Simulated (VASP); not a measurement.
# Au (P6_3/mmc) in VASP: single point with LDA

Aim: the single point of Au with LDA.

Everything below comes from runs of VASP 6.6.1. Logs are shortened: lines on timing, memory, paths and dates and some standing lists are left out, and cuts for length are marked.

### Step 1. The cell of the first run

It takes space group P6_3/mmc (No. 194, hexagonal). The conventional cell has a = 2.837 Å, b = 2.837 Å, c = 4.722 Å, α = 90.00°, β = 90.00°, γ = 120.00°. Au (site symmetry -6m2) has 12 Au at 2.84 to 2.87 Å within 3.7 Å.

This isn't the form of Au at room conditions, which is fcc.

### Step 2. Single point, LDA, non-collinear spin, zero start, spin-orbit coupling

The input, INCAR:

```
PREC     = Accurate       # precision mode
ENCUT    = 520            # plane-wave cutoff, eV
EDIFF    = 1E-6           # SCF threshold, eV
ISMEAR   = -1             # smearing method
SIGMA    = 0.05           # smearing width, eV
LREAL    = False          # projectors in reciprocal space
LASPH    = True           # aspherical terms in the spheres
NELM     = 150            # most SCF steps
ALGO     = Normal         # electronic algorithm
ISIF     = 2              # what is computed and relaxed
LWAVE    = False          # write WAVECAR
LCHARG   = True           # write CHGCAR
MAGMOM   = 0 0 0 0 0 0    # initial moments
LORBIT   = 11             # projections on sites
LSORBIT  = True           # spin-orbit coupling
GGA_COMPAT= False        
LORBMOM  = True         
LMAXMIX  = 4              # l up to which the mixer works
GGA      = CA             # functional
LVHAR    = True         
NBANDS   = 34             # bands
```

The input, KPOINTS:

```
Automatic mesh
0
Gamma
  16 16 9
```

The input, POSCAR:

```
Au
1.0
    2.8372564341      0.0000000000      0.0000000000
   -1.4186282171      2.4571361490      0.0000000000
    0.0000000000      0.0000000000      4.7219293431
Au
2
Direct
    0.3333333333      0.6666666667      0.2500000000
    0.6666666667      0.3333333333      0.7500000000
```

Potentials or basis: VASP PAW LDA potentials, release 64 (Au).

The run is started by

```
$ cat potpaw_LDA.64/Au/POTCAR > POTCAR
$ mpirun -np 1 vasp_ncl > vasp.out
```

OUTCAR:

```text
PREC = Accurate
   ENCUT = 520
   EDIFF = 1E-6
   ISMEAR = -1
   LREAL = False
   LASPH = True
   NELM = 150
   ISIF = 2
   LORBIT = 11
   LSORBIT = True
   GGA = CA

 ion  position               nearest neighbor table
   1  0.333  0.667  0.250-   2 2.87   2 2.87   2 2.87   2 2.87   2 2.87   2 2.87
   2  0.667  0.333  0.750-   1 2.87   1 2.87   1 2.87   1 2.87   1 2.87   1 2.87

  LATTYP: Found a hexagonal cell.
 ALAT       =     2.8372564341
 C/A-ratio  =     1.6642589250

  Lattice vectors:

 A1 = (   2.8372564341,   0.0000000000,   0.0000000000)
 A2 = (  -1.4186282171,   2.4571361490,   0.0000000000)
 A3 = (   0.0000000000,   0.0000000000,   4.7219293431)

Analysis of symmetry for initial positions (statically):
=====================================================================
 Subroutine PRICEL returns:
 Original cell was already a primitive cell.

 Routine SETGRP: Setting up the symmetry group for a
 hexagonal supercell.

 Subroutine GETGRP returns: Found 24 space group operations
 (whereof 12 operations were pure point group operations)
 out of a pool of 24 trial point group operations.

The static configuration has the point symmetry D_3d.
 The point group associated with its full space group is D_6h.

Analysis of symmetry for dynamics (positions and initial velocities):
=====================================================================
 Subroutine PRICEL returns:
 Original cell was already a primitive cell.

 Routine SETGRP: Setting up the symmetry group for a
 hexagonal supercell.

 Subroutine GETGRP returns: Found 24 space group operations
 (whereof 12 operations were pure point group operations)
 out of a pool of 24 trial point group operations.

The dynamic configuration has the point symmetry D_3d.
 The point group associated with its full space group is D_6h.

Analysis of structural, dynamic, and magnetic symmetry:
=====================================================================
 Subroutine PRICEL returns:
 Original cell was already a primitive cell.

 Routine SETGRP: Setting up the symmetry group for a
 hexagonal supercell.

 Subroutine GETGRP returns: Found 24 space group operations
 (whereof 12 operations were pure point group operations)
 out of a pool of 24 trial point group operations.

The overall configuration has the point symmetry D_3d.
 The point group associated with its full space group is D_6h.

 Subroutine INISYM returns: Found 24 space group operations
 (whereof 12 operations are pure point group operations),
 and found     1 'primitive' translations

----------------------------------------------------------------------------------------

                                     Primitive cell

  volume of cell :      32.9191

  direct lattice vectors                    reciprocal lattice vectors
     2.837256434  0.000000000  0.000000000     0.352453161  0.203488928  0.000000000
    -1.418628217  2.457136149  0.000000000     0.000000000  0.406977855  0.000000000
     0.000000000  0.000000000  4.721929343     0.000000000  0.000000000  0.211777841

  length of vectors
     2.837256434  2.837256434  4.721929343     0.406977855  0.406977855  0.211777841

  position of ions in fractional coordinates (direct lattice)
     0.333333333  0.666666667  0.250000000
     0.666666667  0.333333333  0.750000000

  ion indices of the primitive-cell ions
   primitive index   ion index
                 1           1
                 2           2

----------------------------------------------------------------------------------------

 KPOINTS: Automatic mesh

Automatic generation of k-mesh.
 Grid dimensions read from file:
 generate k-points for:   16   16    9

 Generating k-lattice:

[... 100 lines left out ...]
 number of electron      21.9999999 magnetization      -0.0000000     -0.0000000     -0.0000000

 number of electron      21.9999999 magnetization       0.0000000      0.0000000     -0.0000000

 number of electron      21.9999999 magnetization      -0.0000000      0.0000000     -0.0000000

 Free energy of the ion-electron system (eV)
  ---------------------------------------------------
  ext. energy  EPLUGINS =         0.00000000
  ---------------------------------------------------
  free energy    TOTEN  =        -9.47211739 eV

  energy without entropy =       -9.46371383  energy(sigma->0) =       -9.46791561

 E-fermi :   9.9161     XC(G=0): -13.1917

 val. band max:        9.8680202108   @ k =   0.3750   0.0625   0.4444
 cond. band min:       9.9259985202   @ k =   0.3125   0.1875   0.2222
 fundamental gap:      0.0579783093
 Fermi energy:         9.9161353604

 k-point     1 :       0.0000    0.0000    0.0000
  band No.  band energies     occupation
      1      -0.4039      1.00000
      2      -0.4039      1.00000
      3       2.0516      1.00000
      4       2.0516      1.00000
      5       4.3312      1.00000
      6       4.3312      1.00000
[... 877 lines left out ...]
     33      24.0287      0.00000
     34      24.0287      0.00000

 [... further k-points ...]

------------------------ aborting loop because EDIFF is reached ----------------------------------------

  FORCE on cell =-STRESS in cart. coord.  units (eV):
  Direction    XX          YY          ZZ          XY          YZ          ZX
  --------------------------------------------------------------------------------------
  -------------------------------------------------------------------------------------
  Total        0.1852350      0.1852350      0.1369592     -0.0000000     -0.0000000     -0.0000000
  in kB        9.0154256      9.0154256      6.6658340     -0.0000000     -0.0000000     -0.0000000
  external PRESSURE =       8.2322284 kB  Pullay stress =       0.0000000 kB

 VOLUME and BASIS-vectors are now :
 -----------------------------------------------------------------------------
  energy-cutoff  :      520.00
  volume of cell :       32.92
      direct lattice vectors                 reciprocal lattice vectors
     2.837256434  0.000000000  0.000000000     0.352453161  0.203488928  0.000000000
    -1.418628217  2.457136149  0.000000000     0.000000000  0.406977855  0.000000000
     0.000000000  0.000000000  4.721929343     0.000000000  0.000000000  0.211777841

 POSITION                                       TOTAL-FORCE (eV/Angst)
 -----------------------------------------------------------------------------------
     -0.00000      1.63809      1.18048         0.000000      0.000000     -0.000000
      1.41863      0.81905      3.54145        -0.000000      0.000000      0.000000
 -----------------------------------------------------------------------------------
    total drift:                               -0.000000      0.000000     -0.000000

  FREE ENERGIE OF THE ION-ELECTRON SYSTEM (eV)
  ---------------------------------------------------
  free  energy   TOTEN  =        -9.4721173884 eV

  energy  without entropy=       -9.4637138323  energy(sigma->0) =       -9.46791561

 orbital moment (x)

 # of ion     p       d       tot
 ----------------------------------------
  1         0.000   0.000   0.000
  2         0.000  -0.000  -0.000
 ----------------------------------------
            0.000   0.000   0.000

 orbital moment (y)

 # of ion     p       d       tot
 ----------------------------------------
  1        -0.000   0.000   0.000
  2         0.000   0.000   0.000
 ----------------------------------------
            0.000   0.000   0.000

 orbital moment (z)

 # of ion     p       d       tot
 ----------------------------------------
  1         0.000   0.000   0.000
  2         0.000   0.000   0.000
 ----------------------------------------
            0.000   0.000   0.000

 Spin-Orbit-Coupling matrix elements

 Ion:    1  E_soc:     -0.6115382
 l=   1
     0.0000000    -0.0289000    -0.0294935
    -0.0289000     0.0000000    -0.0289000
    -0.0294935    -0.0289000     0.0000000
 l=   2
     0.0000000    -0.0141868     0.0000000    -0.0141868    -0.0588779
    -0.0141868     0.0000000    -0.0445522    -0.0137460    -0.0141868
     0.0000000    -0.0445522     0.0000000    -0.0445522     0.0000000
    -0.0141868    -0.0137460    -0.0445522     0.0000000    -0.0141868
    -0.0588779    -0.0141868     0.0000000    -0.0141868     0.0000000
 l=   3
     0.0000000     0.0000000     0.0000000     0.0000000     0.0000000     0.0000000     0.0000000
     0.0000000     0.0000000     0.0000000     0.0000000     0.0000000     0.0000000     0.0000000
     0.0000000     0.0000000     0.0000000     0.0000000     0.0000000     0.0000000     0.0000000
     0.0000000     0.0000000     0.0000000     0.0000000     0.0000000     0.0000000     0.0000000
     0.0000000     0.0000000     0.0000000     0.0000000     0.0000000     0.0000000     0.0000000
     0.0000000     0.0000000     0.0000000     0.0000000     0.0000000     0.0000000     0.0000000
     0.0000000     0.0000000     0.0000000     0.0000000     0.0000000     0.0000000     0.0000000

 Ion:    2  E_soc:     -0.6115382
 l=   1
     0.0000000    -0.0289000    -0.0294935
    -0.0289000     0.0000000    -0.0289000
    -0.0294935    -0.0289000     0.0000000
 l=   2
     0.0000000    -0.0141868     0.0000000    -0.0141868    -0.0588779
    -0.0141868     0.0000000    -0.0445522    -0.0137460    -0.0141868
     0.0000000    -0.0445522     0.0000000    -0.0445522     0.0000000
    -0.0141868    -0.0137460    -0.0445522     0.0000000    -0.0141868
    -0.0588779    -0.0141868     0.0000000    -0.0141868     0.0000000
 l=   3
     0.0000000     0.0000000     0.0000000     0.0000000     0.0000000     0.0000000     0.0000000
     0.0000000     0.0000000     0.0000000     0.0000000     0.0000000     0.0000000     0.0000000
     0.0000000     0.0000000     0.0000000     0.0000000     0.0000000     0.0000000     0.0000000
     0.0000000     0.0000000     0.0000000     0.0000000     0.0000000     0.0000000     0.0000000
     0.0000000     0.0000000     0.0000000     0.0000000     0.0000000     0.0000000     0.0000000
     0.0000000     0.0000000     0.0000000     0.0000000     0.0000000     0.0000000     0.0000000
     0.0000000     0.0000000     0.0000000     0.0000000     0.0000000     0.0000000     0.0000000

 total charge

# of ion       s       p       d       tot
------------------------------------------
    1        0.555   0.405   8.739   9.699
    2        0.555   0.405   8.739   9.699
--------------------------------------------------
tot          1.110   0.810  17.478  19.398

 magnetization (x)

# of ion       s       p       d       tot
------------------------------------------
    1        0.000  -0.000   0.000  -0.000
    2        0.000  -0.000   0.000   0.000
--------------------------------------------------
tot          0.000  -0.000   0.000   0.000

 magnetization (y)

# of ion       s       p       d       tot
------------------------------------------
    1        0.000   0.000   0.000   0.000
    2       -0.000   0.000  -0.000  -0.000
--------------------------------------------------
tot          0.000   0.000  -0.000  -0.000

 magnetization (z)

# of ion       s       p       d       tot
------------------------------------------
    1        0.000   0.000   0.000   0.000
    2        0.000   0.000   0.000   0.000
--------------------------------------------------
tot          0.000   0.000   0.000   0.000
```

It took 4.1 min on 1 thread of Intel Xeon 8259CL, shared host; peak memory 0.36 GiB.

Results:

```yaml
Free_energy: -9.4721 eV
Pressure: 0.8 GPa
Net_moment: 0.00 μB per cell
Valence_electrons_inside_the_program's_atomic_spheres: Au 9.70
```

Moments on the atoms (μB; x, y, z):
```
Au  0.00 0.00 0.00
Au  0.00 0.00 0.00
```
